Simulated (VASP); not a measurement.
A run of VASP 6.6.1:

Contents of POSCAR:

```
H11C2NO4
1.0
    6.1064340000      0.0000000000      0.0000000000
    0.0000000000      6.1064340000      0.0000000000
    0.0000000000      0.0000000000      6.1064340000
O H C N
4 11 2 1
Direct
    0.1493015400      0.1527405356      0.5912943626
    0.4350165743      0.7296402450      0.3290463796
    0.1416866210      0.4768413120      1.1023454933
    0.7858105074      0.3839556769      0.5745906694
    0.1870486113      0.2856004012      0.6730278261
   -0.0040776663      0.1792535545      0.5771453519
    0.3661547804      0.8657425922      0.3914887150
    0.3038925828      0.6507398590      0.2893832964
    0.2714022619      0.3851511373      1.1207195558
    0.0034881242      0.3938468835      1.1171823031
    0.6870130751      0.4039018517      0.4547498589
    0.7118884770      0.4381444228      0.7022592891
    0.4130725068      0.8054946635      0.8072960422
    0.6652491454      0.8156806411      0.7135260940
    0.6215411482      0.6988694220      0.9731538898
    0.5777185179      0.8267018034      0.8635809377
    0.6391946593      1.0422940787      0.9570397387
    0.7168340803      1.2008481546      1.0230193268
```

The input INCAR.step1:

```
PREC = Accurate
ENCUT = 580
ISMEAR = -1
SIGMA = 0.05
LREAL = F
LASPH = T
NELM = 120
NBANDS = 39
GGA = PE
ALGO = Normal
EDIFF = 1E-5
LWAVE = T
LCHARG = F
GGA_COMPAT = F
```

File INCAR.step2:

```
PREC = Accurate
ENCUT = 580
EDIFF = 1E-6
ISMEAR = -1
SIGMA = 0.05
LREAL = F
LASPH = T
NELM = 120
ALGO = Normal
ISIF = 2
LWAVE = F
LCHARG = T
METAGGA = R2SCAN
LMIXTAU = T
LELF = T
LVHAR = T
NBANDS = 39
ISTART = 1
GGA_COMPAT = F
```

The input KPOINTS:

```
regular mesh
0
Gamma
  1 1 1
```

Potentials or basis: VASP PAW PBE potentials, release 64 (O, H, C, N).

The run is started by

```sh
$ cat potpaw_PBE.64/O/POTCAR potpaw_PBE.64/H/POTCAR potpaw_PBE.64/C/POTCAR potpaw_PBE.64/N/POTCAR > POTCAR
$ cp INCAR.step1 INCAR
$ mpirun -np 1 vasp_gam > vasp.out
$ cp INCAR.step2 INCAR
$ mpirun -np 1 vasp_gam > vasp.out
```

Hardware: 1 thread of Intel Xeon 8481C (shared host).

Problem. Estimate the wall time of this run.

Solution. Wall time 2.3 min on 1 thread of Intel Xeon 8481C, with other jobs on the host, peak memory 0.33 GiB. Counts: k points 1.
